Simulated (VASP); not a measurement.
CdInS2, 4 atoms in the cell. Symmetry: P-3m1, No. 164, trigonal system. The conventional cell has a = 3.860 Å, b = 3.860 Å, c = 7.216 Å, α = 90.00°, β = 90.00°, γ = 120.00°. Cd (site symmetry -3m) has 6 S at 2.83 Å and 2 In at 3.61 Å within 3.7 Å. Within 3.9 Å of In (site symmetry -3m) lie 6 S at 2.90 Å and 2 Cd at 3.61 Å and 6 In at 3.86 Å. S (site symmetry 3m) has 3 Cd at 2.83 Å and 3 In at 2.90 Å within 3.7 Å. 

| Item | Value |
| --- | --- |
| Program | VASP 6.6.1 |
| Task | single point |
| Functional | PBE |
| Potentials or basis | VASP PAW PBE potentials, release 64 (Cd, In_d, S) |
| Cutoff | 520 eV |
| k mesh | 15 × 15 × 8 |
| Occupations | gaussian, width 0.15 eV |
| Spin | no spin polarisation |
| Dipole correction | no |
| Further INCAR settings | ALGO = Normal; EDIFF = 1e-06; NBANDS = 26 |

Potentials or basis: VASP PAW PBE potentials, release 64 (Cd, In_d, S).

The run is started by

```sh
$ cat potpaw_PBE.64/Cd/POTCAR potpaw_PBE.64/In_d/POTCAR potpaw_PBE.64/S/POTCAR > POTCAR
$ mpirun -np 1 vasp_std > vasp.out
```

Hardware: 1 thread of Intel Xeon 6975P-C, with other jobs on the host.

Task: Estimate the wall time of this run.

Result: Run time: 6.8 min on 1 thread of Intel Xeon 6975P-C, with other jobs on the host, peak memory 0.57 GiB. Counts: scf iterations 13, k points 192.
